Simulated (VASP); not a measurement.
Input of a VASP 6.6.1 run:

INCAR

```
PREC     = Accurate       # precision mode
ENCUT    = 520            # plane-wave cutoff, eV
EDIFF    = 1E-7           # SCF threshold, eV
ISMEAR   = 0              # smearing method
SIGMA    = 0.1            # smearing width, eV
LREAL    = F              # projectors in reciprocal space
LASPH    = T              # aspherical terms in the spheres
NELM     = 100            # most SCF steps
ALGO     = Normal         # electronic algorithm
ISIF     = 2              # what is computed and relaxed
LWAVE    = F              # write WAVECAR
LCHARG   = F              # write CHGCAR
GGA      = PS             # functional
NBANDS   = 36             # bands
```

KPOINTS

```
regular mesh
0
Gamma
  8 8 8
```

Contents of POSCAR:

```
CoSi
1.0
    4.4292523605      0.0000000000      0.0000000000
    0.0000000000      4.4292523605      0.0000000000
    0.0000000000      0.0000000000      4.4292523605
Co Si
4 4
Direct
    0.1444903377      0.1444903377      0.1444903377
    0.3555096623      0.8555096623      0.6444903377
    0.6444903377      0.3555096623      0.8555096623
    0.8555096623      0.6444903377      0.3555096623
    0.8429158197      0.8429158197      0.8429158197
    0.6570841803      0.1570841803      0.3429158197
    0.3429158197      0.6570841803      0.1570841803
    0.1570841803      0.3429158197      0.6570841803
```

Potentials or basis: VASP PAW PBE potentials, release 64 (Co, Si).

Command:

```bash
$ cat potpaw_PBE.64/Co/POTCAR potpaw_PBE.64/Si/POTCAR > POTCAR
$ mpirun -np 1 vasp_std > vasp.out
```

Problem. Estimate the largest force.

Solution. 0.011 eV/Å.

Problem. What does it give for the band gap on the k mesh?

Solution. Zero (bands 26 and 27 overlap by 0.22 eV).

Problem. Predict the pressure.

Solution. -6.5 GPa.

Forces in eV/Å, atoms in the order of the input:
```
Co   0.006  0.006  0.006
Co  -0.006 -0.006  0.006
Co   0.006 -0.006 -0.006
Co  -0.006  0.006 -0.006
Si  -0.001 -0.001 -0.001
Si   0.001  0.001 -0.001
Si  -0.001  0.001  0.001
Si   0.001 -0.001  0.001
```

Caveat: the cell stands under tension; the PAW data sets were made with another functional, which shifts forces and pressure a little; the run has no spin polarisation. Spin polarisation is off, so any magnetic state and its effect on volume and gap are missing.

The PBEsol single point behind this (8 atoms in its input) needed 91 s of wall time on one MPI rank of Intel Xeon Platinum 8488C (Sapphire Rapids). The host was shared with other jobs, which can slow a run.
